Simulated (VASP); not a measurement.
MnSb: single point with PBE

The system is MnSb.

```xyz
2
Lattice="3.2714 0.0000 0.0000 0.0000 3.2714 0.0000 0.0000 0.0000 3.2714" Properties=species:S:1:pos:R:3 pbc="T T T"
Mn    0.0000    0.0000    0.0000
Sb    1.6357    1.6357    1.6357
```

* Program: VASP 6.6.1
* Task: single point
* Functional: PBE
* Potentials or basis: VASP PAW PBE potentials, release 64 (Mn_pv, Sb)
* Cutoff: 520 eV
* k mesh: 12 × 12 × 12
* Occupations: gaussian, width 0.1 eV
* Spin: no spin polarisation

The pressure is -11.4 GPa and the band gap on the k mesh is zero (bands 9 and 10 overlap by 0.68 eV).

Levels at points of the mesh, in eV from the Fermi level:
```
           k point  band 6  band 7  band 8  band 9  band 10  band 11  band 12  band 13
(0.00, 0.00, 0.00)   -1.70   -0.03   -0.03   -0.03     1.10     1.10     1.10     5.71
(0.50, 0.00, 0.00)   -1.41   -1.41   -1.35   -0.01     0.56     5.21     5.21     7.06
(0.50, 0.50, 0.00)   -4.73   -2.04   -0.54   -0.54     0.49     0.83     1.94     4.78
(0.50, 0.50, 0.50)   -4.48   -4.48    0.52    0.52     1.87     1.87     1.87     2.68
```

Wall time 24 s on 1 thread of Intel(R) Xeon(R) Platinum 8259CL CPU @ 2.50GHz (Skylake/Cascade Lake) (shared host), peak memory 0.17 GiB.

Caveat: the cell stands under tension; spin-orbit coupling is left out, which moves the levels of the heavy elements; the run has no spin polarisation. Spin polarisation is off, so any magnetic state and its effect on volume and gap are missing.
